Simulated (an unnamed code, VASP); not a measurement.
Two plane-wave programs on Te2Mo

Contents of POSCAR:

```
Te2Mo
1.0
    3.4545203246      0.0000000000      0.0000000000
   -1.7272601623      2.9917023590      0.0000000000
    0.0000000000      0.0000000000     31.5341825584
Mo Te
1 2
Direct
    0.3333333333      0.6666666667      0.2854045759
    0.6666666667      0.3333333333      0.3434053897
    0.6666666667      0.3333333333      0.2274037622
```

The input INCAR.step1:

```
PREC     = Accurate       # precision mode
ENCUT    = 520            # plane-wave cutoff, eV
ISMEAR   = 0              # smearing method
SIGMA    = 0.01           # smearing width, eV
LREAL    = F              # projectors in reciprocal space
LASPH    = T              # aspherical terms in the spheres
NELM     = 100            # most SCF steps
LDIPOL   = T            
IDIPOL   = 3            
DIPOL    = 0.5 0.5 0.285
NBANDS   = 20             # bands
GGA      = PE             # functional
ALGO     = Normal         # electronic algorithm
EDIFF    = 1E-4           # SCF threshold, eV
LWAVE    = T              # write WAVECAR
LCHARG   = F              # write CHGCAR
```

Contents of INCAR.step2:

```
PREC     = Accurate       # precision mode
ENCUT    = 520            # plane-wave cutoff, eV
EDIFF    = 1E-6           # SCF threshold, eV
ISMEAR   = 0              # smearing method
SIGMA    = 0.01           # smearing width, eV
LREAL    = F              # projectors in reciprocal space
LASPH    = T              # aspherical terms in the spheres
NELM     = 100            # most SCF steps
ALGO     = Normal         # electronic algorithm
ISIF     = 2              # what is computed and relaxed
LWAVE    = F              # write WAVECAR
LCHARG   = F              # write CHGCAR
LDIPOL   = T            
IDIPOL   = 3            
DIPOL    = 0.5 0.5 0.285
METAGGA  = R2SCAN         # meta-GGA
LMIXTAU  = T            
NBANDS   = 20             # bands
ISTART   = 1
```

The input KPOINTS:

```
Automatic mesh
0
Gamma
  12 12 1
```

Input for the unnamed code:

```yaml
crystal:
  lattice:
    - [3.4545203246, 0.0, 0.0]
    - [-1.7272601623, 2.991702359, 0.0]
    - [0.0, 0.0, 31.5341825584]
  atoms:
    - { symbol: Mo, position: [0.3333333333, 0.6666666667, 0.2854045759] }
    - { symbol: Te, position: [0.6666666667, 0.3333333333, 0.3434053897] }
    - { symbol: Te, position: [0.6666666667, 0.3333333333, 0.2274037622] }
  periodic: [true, true, false]
kpoints:
  mp_grid: { grid: [12, 12, 1] }
  band_path:
    path:
      - [0.0, 0.0, 0.0]
      - [0.5, 0.0, 0.0]
      - [0.3333333333, 0.3333333333, 0.0]
      - [0.190104, 0.190104, 0.0]
    npoints: 1
hamiltonian:
  xc: r2scan
scf:
  occupations: { method: fixed }
  n_extra_bands: 4
output:
  forces: true
  stress: true
  eigenvalues: true
  write_density: true
  write_potential: true
  elf: true
  volumetric_format: npy
```

Change from the starting cell: hydrostatic strain -3.0%.

Alike in both runs: task single point; functional r2SCAN; k mesh 12 × 12 × 1; no spin polarisation.

```csv
,VASP,unnamed code
version,VASP 6.6.1,unnamed code
potentials or method,"VASP PAW PBE potentials, release 64 (Mo_sv, Te)","plane waves, PAW"
plane-wave cutoff (eV),520,500
occupations,"gaussian, width 0.01 eV",fixed
valence electrons in the cell,26,46
```

```csv
,VASP,unnamed code,unnamed code less VASP
gap on the k mesh at the Fermi level (eV),1.34,1.34,-0.006
rms of the force components (eV/Å),0.013,0.001,-0.0121
```

VASP's potentials were made for PBE, not for r2SCAN. Atom by atom the forces differ by 0.012 eV/Å (rms over components). VASP's potentials hold 26 valence electrons a cell and the unnamed code's 46, so a difference there can come from the potentials and not from the codes. The unnamed code's warnings: xc potential rough in thin density.

Spin-orbit coupling is off throughout.

Time and hardware:

- unnamed code: 20 s of wall time on 2 threads of an AMD EPYC 7R13 (Zen 3), started by `dft run input.yaml --threads 2 --pin off --max-ram 29491MiB --backend cpu --events-out ev --progress --plain --runs-dir out`.

Each time is that of a single run on a host shared with other jobs, which can slow it. A time includes anything else that the run computed. The unnamed code was a development build.
